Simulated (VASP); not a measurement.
# Sn (I4/mmm) in VASP: a series of runs

The runs below take Sn through elastic constants, with PBE, PBEsol.

Everything below comes from runs of VASP 6.6.1. Logs are shortened: lines on timing, memory, paths and dates and some standing lists are left out, and cuts for length are marked.

## 1. The cell of the first run

It takes space group I4/mmm (No. 139, tetragonal). The conventional cell has a = 4.058 Å, b = 4.058 Å, c = 3.322 Å, α = 90.00°, β = 90.00°, γ = 90.00°. Sn (site symmetry 4/mmm) has 14 Sn at 3.32 to 4.06 Å within 4.4 Å.

## 2. Elastic constants, PBE

INCAR

```
SYSTEM = Sn
PREC     = Accurate       ! precision mode
ENCUT    = 600            ! plane-wave cutoff, eV
EDIFF    = 1E-8           ! SCF threshold, eV
ISMEAR   = -1             ! smearing method
SIGMA    = 0.05           ! smearing width, eV
LREAL    = .False.        ! projectors in reciprocal space
LASPH    = .True.         ! aspherical terms in the spheres
NELM     = 80             ! most SCF steps
ALGO     = Normal         ! electronic algorithm
ISIF     = 3              ! what is computed and relaxed
LWAVE    = .False.        ! write WAVECAR
LCHARG   = .False.        ! write CHGCAR
GGA      = PE             ! functional
NBANDS   = 13             ! bands
IBRION   = 6              ! ionic algorithm
NFREE    = 2            
POTIM    = 0.015          ! step
NSW      = 1              ! ionic steps
```

KPOINTS

```
Automatic mesh
0
Gamma
  7 7 7
  0 0 0
```

POSCAR

```
Sn
1.0
   -2.0291894110      2.0291894110      1.6607599896
    2.0291894110     -2.0291894110      1.6607599896
    2.0291894110      2.0291894110     -1.6607599896
Sn
1
Direct
    0.0000000000      0.0000000000      0.0000000000
```

Potentials or basis: VASP PAW PBE potentials, release 64 (Sn_d).

Launch:

```console
$ cat potpaw_PBE.64/Sn_d/POTCAR > POTCAR
$ mpirun -np 1 vasp_std > vasp.out
```

OUTCAR:

```text
SYSTEM = Sn
   PREC = Accurate
   ENCUT = 600
   EDIFF = 1E-8
   ISMEAR = -1
   LREAL = .False.
   LASPH = .True.
   NELM = 80
   ISIF = 3
   GGA = PE
   IBRION = 6
   NFREE = 2
   POTIM = 0.015
   NSW = 1

 ion  position               nearest neighbor table
   1  0.000  0.000  0.000-

  LATTYP: Found a body centered tetragonal cell.
 ALAT       =     4.0583788220
 C/A-ratio  =     0.8184351745

  Lattice vectors:

 A1 = (  -2.0291894110,   2.0291894110,   1.6607599896)
 A2 = (   2.0291894110,  -2.0291894110,   1.6607599896)
 A3 = (   2.0291894110,   2.0291894110,  -1.6607599896)

Analysis of symmetry for initial positions (statically):
=====================================================================
 Subroutine PRICEL returns:
 Original cell was already a primitive cell.

 Routine SETGRP: Setting up the symmetry group for a
 body centered tetragonal supercell.

 Subroutine GETGRP returns: Found 16 space group operations
 (whereof 16 operations were pure point group operations)
 out of a pool of 16 trial point group operations.

The static configuration has the point symmetry D_4h.

Analysis of symmetry for dynamics (positions and initial velocities):
=====================================================================
 Subroutine PRICEL returns:
 Original cell was already a primitive cell.

 Routine SETGRP: Setting up the symmetry group for a
 body centered tetragonal supercell.

 Subroutine GETGRP returns: Found 16 space group operations
 (whereof 16 operations were pure point group operations)
 out of a pool of 16 trial point group operations.

The dynamic configuration has the point symmetry D_4h.

 Subroutine INISYM returns: Found 16 space group operations
 (whereof 16 operations are pure point group operations),
 and found     1 'primitive' translations

----------------------------------------------------------------------------------------

                                     Primitive cell

  volume of cell :      27.3534

  direct lattice vectors                    reciprocal lattice vectors
    -2.029189411  2.029189411  1.660759990     0.000000000  0.246403809  0.301066983
     2.029189411 -2.029189411  1.660759990     0.246403809  0.000000000  0.301066983
     2.029189411  2.029189411 -1.660759990     0.246403809  0.246403809  0.000000000

  length of vectors
     3.315621069  3.315621069  3.315621069     0.389045197  0.389045197  0.348467608

  position of ions in fractional coordinates (direct lattice)
     0.000000000  0.000000000  0.000000000

  ion indices of the primitive-cell ions
   primitive index   ion index
                 1           1

----------------------------------------------------------------------------------------

 KPOINTS: Automatic mesh

Automatic generation of k-mesh.
 Grid dimensions read from file:
 generate k-points for:    7    7    7

 Generating k-lattice:

  Cartesian coordinates                     Fractional coordinates (reciprocal lattice)
     0.000000000  0.035200544  0.043009569     0.142857143 -0.000000000  0.000000000
     0.035200544  0.000000000  0.043009569    -0.000000000  0.142857143  0.000000000
     0.035200544  0.035200544  0.000000000     0.000000000  0.000000000  0.142857143

  Length of vectors
     0.055577885  0.055577885  0.049781087

  Shift w.r.t. Gamma in fractional coordinates (k-lattice)
[... 91 lines left out ...]

 number of electron      14.0000001 magnetization

 Free energy of the ion-electron system (eV)
  ---------------------------------------------------
  ext. energy  EPLUGINS =         0.00000000
  ---------------------------------------------------
  free energy    TOTEN  =        -3.79787125 eV

  energy without entropy =       -3.79373633  energy(sigma->0) =       -3.79580379

------------------------ aborting loop because EDIFF is reached ----------------------------------------

  FORCE on cell =-STRESS in cart. coord.  units (eV):
  Direction    XX          YY          ZZ          XY          YZ          ZX
  --------------------------------------------------------------------------------------
  -------------------------------------------------------------------------------------
  Total        0.1557718      0.1557718      0.5250599      0.0000000      0.0000000      0.0000000
  in kB        9.1240446      9.1240446     30.7544105      0.0000000      0.0000000      0.0000000
  external PRESSURE =      16.3341665 kB  Pullay stress =       0.0000000 kB
[... 86 lines left out ...]
  FREE ENERGIE OF THE ION-ELECTRON SYSTEM (eV)
  ---------------------------------------------------
  free  energy   TOTEN  =        -3.7946591731 eV

  energy  without entropy=       -3.7905848931  energy(sigma->0) =       -3.79262203

[... ionic steps 4 to 14 ...]

--------------------------------------- Ionic step       15  -------------------------------------------

 number of electron      13.9999999 magnetization

------------------------ aborting loop because EDIFF is reached ----------------------------------------
[... 65 lines left out ...]
--------------------------------------- Ionic step       17  -------------------------------------------

 number of electron      14.0000003 magnetization

 Free energy of the ion-electron system (eV)
  ---------------------------------------------------
  ext. energy  EPLUGINS =         0.00000000
  ---------------------------------------------------
  free energy    TOTEN  =        -3.79787407 eV

  energy without entropy =       -3.79373915  energy(sigma->0) =       -3.79580661

 E-fermi :   8.0390     XC(G=0): -10.3223

 val. band max:        8.0310064389   @ k =   0.1429   0.1429   0.1429
 cond. band min:       8.2352222177   @ k =  -0.2857  -0.2857   0.1429
 fundamental gap:      0.2042157788
 Fermi energy:         8.0389977180

 k-point     1 :       0.0000    0.0000    0.0000
  band No.  band energies     occupation
      1     -13.5542      2.00000
      2     -13.4805      2.00000
      3     -13.4805      2.00000
      4     -13.4790      2.00000
      5     -13.3632      2.00000
      6      -3.0517      2.00000
      7      14.7562      0.00000
      8      14.7562      0.00000
      9      17.3209      0.00000
     10      18.2412      0.00000
     11      19.3875      0.00000
     12      20.5201      0.00000
     13      20.5201      0.00000
[... 354 lines left out ...]
  band No.  band energies     occupation
      1     -13.5361      2.00000
      2     -13.4724      2.00000
      3     -13.4276      2.00000
      4     -13.4264      2.00000
      5     -13.3335      2.00000
      6       0.5640      2.00000
      7       4.4147      2.00000
      8      12.9284      0.00000
      9      13.7779      0.00000
     10      16.4329      0.00000
     11      18.5843      0.00000
     12      20.5533      0.00000
     13      20.7667      0.00000

 [... further k-points ...]
[... 5 lines left out ...]
  --------------------------------------------------------------------------------------
  -------------------------------------------------------------------------------------
  Total        0.1557604      0.1557604      0.5249257      0.0000000      0.0000000      0.0000000
  in kB        9.1233741      9.1233741     30.7465511      0.0000000      0.0000000      0.0000000
  external PRESSURE =      16.3310998 kB  Pullay stress =       0.0000000 kB
[... 16 lines left out ...]
  FREE ENERGIE OF THE ION-ELECTRON SYSTEM (eV)
  ---------------------------------------------------
  free  energy   TOTEN  =        -3.7978740714 eV

  energy  without entropy=       -3.7937391523  energy(sigma->0) =       -3.79580661

 INTERNAL STRAIN TENSORS FROM STRAINED CELLS
 ============================================

 INTERNAL STRAIN TENSOR FOR ION    1 for displacements in x,y,z  (eV/Angst):
          X           Y           Z          XY          YZ          ZX
  --------------------------------------------------------------------------------
  x    -0.00000     0.00000    -0.00000    -0.00000    -0.00000    -0.00000
  y     0.00000     0.00000     0.00000     0.00000     0.00000    -0.00000
  z    -0.00000    -0.00000    -0.00000    -0.00000     0.00000    -0.00000

 INTERNAL STRAIN TENSORS FROM DISPLACED ATOMS
 ============================================

 INTERNAL STRAIN TENSOR FOR ION    1 for displacements in x,y,z  (eV/Angst):
          X           Y           Z          XY          YZ          ZX
  --------------------------------------------------------------------------------
  x     0.00000     0.00000     0.00000     0.00000     0.00000     0.00000
  y     0.00000     0.00000     0.00000     0.00000     0.00000     0.00000
  z     0.00000     0.00000     0.00000     0.00000     0.00000     0.00000

 Eigenvectors and eigenvalues of the dynamical matrix
 ----------------------------------------------------

   1 f  =    0.000000 THz     0.000000 2PiTHz    0.000000 cm-1     0.000000 meV
             X         Y         Z           dx          dy          dz
      0.000000  0.000000  0.000000     0.000000    0.000000    1.000000

   2 f/i=    0.000000 THz     0.000000 2PiTHz    0.000000 cm-1     0.000000 meV
             X         Y         Z           dx          dy          dz
      0.000000  0.000000  0.000000    -0.245223    0.969467    0.000000

   3 f/i=    0.000000 THz     0.000000 2PiTHz    0.000000 cm-1     0.000000 meV
             X         Y         Z           dx          dy          dz
      0.000000  0.000000  0.000000    -0.969467   -0.245223    0.000000

--------------------------------------------------------------------------------------------------------

 ELASTIC MODULI CONTR FROM IONIC RELAXATION (kBar)
 Direction    XX          YY          ZZ          XY          YZ          ZX
 --------------------------------------------------------------------------------
 XX           0.0000      0.0000      0.0000      0.0000      0.0000      0.0000
 YY           0.0000      0.0000      0.0000      0.0000      0.0000      0.0000
 ZZ           0.0000      0.0000      0.0000      0.0000      0.0000      0.0000
 XY           0.0000      0.0000      0.0000      0.0000      0.0000      0.0000
 YZ           0.0000      0.0000      0.0000      0.0000      0.0000      0.0000
 ZX           0.0000      0.0000      0.0000      0.0000      0.0000      0.0000
 --------------------------------------------------------------------------------

 TOTAL ELASTIC MODULI (kBar)
 Direction    XX          YY          ZZ          XY          YZ          ZX
 --------------------------------------------------------------------------------
 XX         512.3682    309.2249    610.3298      0.0000      0.0000     -0.0000
 YY         309.2249    512.3682    610.3298      0.0000      0.0000     -0.0000
 ZZ         610.3298    610.3298    781.2257      0.0000      0.0000      0.0000
 XY           0.0000      0.0000      0.0000    564.0126      0.0000      0.0000
 YZ           0.0000      0.0000      0.0000      0.0000    204.3079      0.0000
 ZX          -0.0000     -0.0000      0.0000      0.0000      0.0000    204.3078
 --------------------------------------------------------------------------------
```

Wall time 4.6 min (1 thread of AMD EPYC 7R13 (Zen 3), shared host); peak memory 0.19 GiB.

What came out:

```
Voigt bulk modulus : 56 GPa
```

Elastic tensor in Voigt notation (GPa, in the Cartesian axes of the cell as first typed):
```
52 32 63  0  0  0
32 52 63  0  0  0
63 63 81  0  0  0
 0  0  0 20  0  0
 0  0  0  0 20  0
 0  0  0  0  0 56
```

Clamped-ion elastic tensor (GPa):
```
52 32 63  0  0  0
32 52 63  0  0  0
63 63 81  0  0  0
 0  0  0 20  0  0
 0  0  0  0 20  0
 0  0  0  0  0 56
```

On the elastic constants: the pressures along x, y and z are 0.91, 0.91 and 3.1 GPa, from OUTCAR's first "in kB" line. VASP's IBRION = 6 tables leave the pressure out of the nine constants of the upper-left block (C11, C12, …, C33). This is a convention, and it matters only for a stressed cell: the moduli and the test of stability need the slopes of stress against strain, which include it. So each of those nine had the mean of the pressures along its two axes added, and the others, such as C44, are unchanged. For a stress that isn't hydrostatic this is approximate, and the constants may still be off by about 2.2 GPa. That makes C11 52 GPa in place of 51, and the Voigt bulk modulus 56 GPa in place of 54. The table in the OUTCAR excerpt is as VASP printed it.

Caveat: the cell is under stress, which shifts elastic constants; the elastic tensor has a negative eigenvalue, so either the cell is unstable as it stands or the mesh is too thin; spin-orbit coupling is left out, which moves the levels of the heavy elements.

## 3. Elastic constants, PBEsol

INCAR

```
PREC = Accurate
ENCUT = 600
EDIFF = 1E-8
ISMEAR = -1
SIGMA = 0.05
LREAL = F
LASPH = T
NELM = 80
ALGO = Normal
ISIF = 3
LWAVE = F
LCHARG = T
GGA = PS
NBANDS = 13
IBRION = 6
NFREE = 2
POTIM = 0.015
NSW = 1
```

KPOINTS

```
Automatic mesh
0
Gamma
  7 7 7
```

POSCAR is that of step 2.

Potentials or basis: VASP PAW PBE potentials, release 64 (Sn_d).

Launch:

```console
$ cat potpaw_PBE.64/Sn_d/POTCAR > POTCAR
$ mpirun -np 1 vasp_std > vasp.out
```

Run time: 4.6 min. Hardware: 1 thread of AMD EPYC 7R13 (Zen 3), shared host; peak memory 0.19 GiB.

It converged, with:

```
Voigt bulk modulus : 51 GPa
```

Elastic tensor in Voigt notation (GPa, in the Cartesian axes of the cell as first typed):
```
46 29 58  0  0  0
29 46 58  0  0  0
58 58 73  0  0  0
 0  0  0 20  0  0
 0  0  0  0 20  0
 0  0  0  0  0 54
```

Clamped-ion elastic tensor (GPa):
```
46 29 58  0  0  0
29 46 58  0  0  0
58 58 73  0  0  0
 0  0  0 20  0  0
 0  0  0  0 20  0
 0  0  0  0  0 54
```

On the elastic constants: here the pressures along x, y and z are −1.8, −1.8 and 0.08 GPa, so each of the nine constants of the upper-left block (C11, C12, …, C33) had the mean of the pressures along its two axes added. For a stress that isn't hydrostatic this is approximate, and the constants may still be off by about 1.9 GPa. That makes C11 46 GPa in place of 47, and the Voigt bulk modulus 51 GPa in place of 52.

Caveat: the cell is under stress, which shifts elastic constants; the elastic tensor has a negative eigenvalue, so either the cell is unstable as it stands or the mesh is too thin; the PAW data sets were made with another functional, which shifts forces and pressure a little; spin-orbit coupling is left out, which moves the levels of the heavy elements.
